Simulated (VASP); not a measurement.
A run of VASP 6.6.1 is set up as follows.

INCAR

```
SYSTEM = Al3Cu
PREC = Accurate ; ENCUT = 520
EDIFF = 1E-7 ; ISMEAR = 0
SIGMA = 0.1 ; LREAL = .False.
LASPH = .True. ; NELM = 100
ALGO = Fast ; ISIF = 2
LWAVE = .False. ; LCHARG = .False.
GGA = PS ; NBANDS = 18
```

Contents of KPOINTS:

```
regular mesh
0
Gamma
  2 2 2
  0 0 0
```

File POSCAR:

```
Al3Cu
1.0
    3.8687943887     -0.0221393567     -0.0087373263
   -0.0221393567      3.9265649210     -0.0449389254
   -0.0087373263     -0.0449389254      3.9340516021
Al Cu
3 1
Direct
    0.0125637624      0.5008512595      0.4883486808
    0.4677572800      0.0317699440      0.5258916122
    0.5151490406      0.5124241363     -0.0170429540
    0.0135910931     -0.0192305510      0.0022093981
```

Potentials or basis: VASP PAW PBE potentials, release 64 (Al, Cu).

Command:

```console
$ cat potpaw_PBE.64/Al/POTCAR potpaw_PBE.64/Cu/POTCAR > POTCAR
$ mpirun -np 1 vasp_std > vasp.out
```

Predict the largest force.

0.590 eV/Å.

Estimate the band gap on the k mesh.

zero (bands 10 and 11 overlap by 3.35 eV).

Estimate the pressure.

1.2 GPa.

Stress tensor (GPa, compression positive):
```
-11.59  -1.93  -1.78
 -1.93   7.13  -3.23
 -1.78  -3.23   8.20
```

Caveat: the k points lie up to 0.81 Å⁻¹ apart, too coarse for converged energies and pressures of a metal; the PAW data sets were made with another functional, which shifts forces and pressure a little.

Run time: the PBEsol single point behind this (4 atoms in its input) took 24 s (wall time) on one MPI rank of Intel Xeon 8259CL. The host was shared with other jobs.
